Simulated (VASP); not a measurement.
A run of VASP 6.6.1 is set up as follows.

Contents of INCAR:

```
SYSTEM = Cr
AGGAC    = 1.0          
AGGAX    = 1.0          
ALDAC    = 0.0          
ALDAX    = 1.0          
ALGO     = Normal         ! electronic algorithm
EDIFF    = 1E-6           ! SCF threshold, eV
ENCUT    = 520            ! plane-wave cutoff, eV
GGA      = B5             ! functional
ISIF     = 2              ! what is computed and relaxed
ISMEAR   = -1             ! smearing method
LASPH    = .True.         ! aspherical terms in the spheres
LCHARG   = .True.         ! write CHGCAR
LELF     = .True.         ! ELF
LREAL    = .False.        ! projectors in reciprocal space
LVHAR    = .True.       
LWAVE    = .False.        ! write WAVECAR
NBANDS   = 12             ! bands
NELM     = 100            ! most SCF steps
PREC     = Accurate       ! precision mode
SIGMA    = 0.1            ! smearing width, eV
```

Contents of KPOINTS:

```
k-points
0
Gamma
  25 25 25
  0 0 0
```

The input POSCAR:

```
Cr
1.0
   -1.4586038377      1.4586038377      1.4586038377
    1.4586038377     -1.4586038377      1.4586038377
    1.4586038377      1.4586038377     -1.4586038377
Cr
1
Direct
    0.0000000000      0.0000000000      0.0000000000
```

Potentials or basis: VASP PAW PBE potentials, release 64 (Cr_pv).

Launch:

```bash
$ cat potpaw_PBE.64/Cr_pv/POTCAR > POTCAR
$ mpirun -np 1 vasp_std > vasp.out
```

(1) Estimate the pressure.

(2) What does it give for the band gap on the k mesh?

## Answers

(1) -8.5 GPa.

(2) zero (band 6 reaches 12.57 eV, above the bottom of band 7 at 9.57 eV).

Caveat: the PAW data sets were made with another functional, which shifts forces and pressure a little; the run has no spin polarisation.

Cost: the BLYP single point behind this needed 23 s of wall time on one MPI rank of Intel Xeon 6975P-C (Granite Rapids). The host was shared, so the time is rough.
